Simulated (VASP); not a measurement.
Runs of VASP 6.6.1 on AlAs. It takes space group F-43m (No. 216, cubic). Conventional cell: a = 5.678 Å, b = 5.678 Å, c = 5.678 Å, α = 90.00°, β = 90.00°, γ = 90.00°. Within 3.2 Å of Al (site symmetry -43m) lie 4 As at 2.46 Å. Within 3.2 Å of As (site symmetry -43m) lie 4 Al at 2.46 Å. 

```csv
level,potentials or basis,k mesh,cutoff (eV),smearing,grid for exact exchange (PRECFOCK),share of exact exchange,screening parameter,gap on the mesh (eV),pressure (GPa)
PBE,"VASP PAW PBE potentials, release 64 (Al, As)",6 × 6 × 6,500,methfessel-paxton 0.001 eV,-,-,-,(c),2.1
PBE-based screened hybrid with 15 % exact exchange,"VASP PAW PBE potentials, release 64 (Al, As)",4 × 4 × 4,400,gaussian 0.01 eV,Normal,0.15,0.1 1/Å,2.02,(a)
LDA,"VASP PAW LDA potentials, release 64 (Al, As)",4 × 4 × 4,500,gaussian 0.01 eV,-,-,-,1.32,-1.3
PBE-based screened hybrid with 5 % exact exchange,"VASP PAW PBE potentials, release 64 (Al, As)",4 × 4 × 4,400,gaussian 0.01 eV,Normal,0.05,0.3 1/Å,1.53,1.9
HSE06,"VASP PAW PBE potentials, release 64 (Al, As)",4 × 4 × 4,400,gaussian 0.01 eV,Normal,0.25,0.2079 1/Å,2.11,(b)
```

Alike in all rows: task single point; no spin polarisation; cell as given.

Estimate the missing entries.

(a) 0.9; (b) 0.2; (c) 1.45.

Caveats: some runs use coarse meshes; the PAW data sets were made with another functional, which shifts forces and pressure a little (at least some runs).

A k mesh can miss the band edges, and the runs leave out spin-orbit coupling on As.

Timing: 5 timed runs behind this (inputs of 2 atoms) took 3.2 to 70 s of wall time each (median 43 s), on one MPI rank of AMD EPYC 7R13 (Zen 3). For example: LDA single point, 3.2 s; PBE single point, 7.2 s; HSE06 single point, 70 s. Launch command: `mpirun -np 1 vasp_std > vasp.out`. This isn't a like-for-like benchmark. The hosts were shared with other jobs.
